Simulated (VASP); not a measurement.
Runs of VASP 6.6.1 on CsCl. The structure is that of space group I4/mmm (No. 139), or close to it. The cells are those of the table. 

```tsv
level	cell	k mesh	cutoff (eV)	smearing	gap on the mesh (eV)	pressure (GPa)
r2SCAN	a = 4.855, b = 4.953 Å, angles 59.3, 61.3, 59.3°, 2 atoms	6 × 6 × 6	550	gaussian 0.01 eV	(a)	0.8
PBE	a = 4.855, b = 4.953 Å, angles 59.3, 61.3, 59.3°, 2 atoms	6 × 6 × 6	500	fermi-dirac 0.02 eV	4.92	1.1
PBE	a = 5.035, b = 5.035, c = 5.116 Å, angles 59.5, 59.5, 61.1°, 2 atoms	4 × 4 × 4	500	gaussian 0.01 eV	4.70	-0.3
PBE	a = 5.035, b = 5.035, c = 5.116 Å, angles 59.5, 59.5, 61.1°, 2 atoms	6 × 6 × 6	500	fermi-dirac 0.02 eV	4.70	-0.3
PBE	a = 4.855, b = 4.953 Å, angles 59.3, 61.3, 59.3°, 2 atoms	4 × 4 × 4	500	gaussian 0.01 eV	4.92	1.1
```

Alike in all rows: task single point; potentials or basis VASP PAW PBE potentials, release 64 (Cs_sv, Cl); no spin polarisation.

**Question.** Estimate the missing entries.

**Answer.** (a) 5.46.

Caveats: spin-orbit coupling is left out, which moves the levels of the heavy elements; the PAW data sets were made with another functional, which shifts forces and pressure a little (at least some runs).

A k mesh can miss the band edges, and the runs leave out spin-orbit coupling on Cs.

Wall time of the runs with 2 atoms in the input: PBE single point (4 runs), 16 to 36 s each; r2SCAN single point, 2.4 min. They ran on one MPI rank of Intel Xeon Platinum 8259CL (Skylake/Cascade Lake). Launch command: `mpirun -np 1 vasp_std > vasp.out`. Each time covers all that its run computed. The hosts were shared with other jobs, which can slow a run.
